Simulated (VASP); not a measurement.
Write the native input for VASP 6.6.1 that does the following.

```yaml
Task: single point
Functional: PBE
Potentials_or_basis: VASP PAW PBE potentials, release 64 (P, Ga_d, Sb_d_GW)
Cutoff: 500 eV
k_mesh: 6 × 4 × 4
Occupations: fermi-dirac, width 0.02 eV
Spin: no spin polarisation
Dipole_correction: no
Further_INCAR_settings: ALGO = Normal; EDIFF = 1e-06; NBANDS = 51
```

The structure of Ga4SbP3 lies in POSCAR:

```
Ga4SbP3
1.0
    3.9730057224      0.0000000000      0.0000000000
    0.0000000000      7.9537704257      0.0000000000
    0.0000000000      0.0000000000      5.6101828148
P Ga Sb
3 4 1
Direct
    0.0000000000      0.2384838180      0.0004492307
    0.5000000000      0.0000000000      0.5010812480
    0.0000000000      0.7615161820      0.0004492307
    0.5000000000      0.2304636185      0.7629870715
    0.0000000000      0.0000000000      0.2622631944
    0.5000000000      0.7695363815      0.7629870715
    0.0000000000      0.5000000000      0.2097062887
    0.5000000000      0.5000000000      0.5000766644
```

One way to write it, as run:

INCAR

```
SYSTEM = Ga4SbP3
PREC     = Accurate       ! precision mode
ENCUT    = 500            ! plane-wave cutoff, eV
EDIFF    = 1E-6           ! SCF threshold, eV
ISMEAR   = -1             ! smearing method
SIGMA    = 0.02           ! smearing width, eV
LREAL    = .FALSE.        ! projectors in reciprocal space
LASPH    = .TRUE.         ! aspherical terms in the spheres
NELM     = 120            ! most SCF steps
ALGO     = Normal         ! electronic algorithm
ISIF     = 2              ! what is computed and relaxed
LWAVE    = .FALSE.        ! write WAVECAR
LCHARG   = .FALSE.        ! write CHGCAR
GGA      = PE             ! functional
NBANDS   = 51             ! bands
GGA_COMPAT= .FALSE.
```

KPOINTS

```
regular mesh
0
G
  6 4 4
  0 0 0
```

Potentials or basis: VASP PAW PBE potentials, release 64 (P, Ga_d, Sb_d_GW).

The run is started by

```sh
$ cat potpaw_PBE.64/P/POTCAR potpaw_PBE.64/Ga_d/POTCAR potpaw_PBE.64/Sb_d_GW/POTCAR > POTCAR
$ mpirun -np 1 vasp_std > vasp.out
```

Results of the run:

```yaml
Pressure: 2.3 GPa
Largest_force: 0.084 eV/Å
Band_gap_on_the_k_mesh: 0.51 eV (least direct gap 0.54 eV)
```

Caveat: semilocal functionals underestimate gaps, and a narrow one can read as zero; spin-orbit coupling is left out, which moves the levels of the heavy elements.

Wall time 4.8 min on 1 thread of AMD EPYC 7R43 64-Core Processor (Zen 3), with other jobs on the host, peak memory 0.41 GiB.
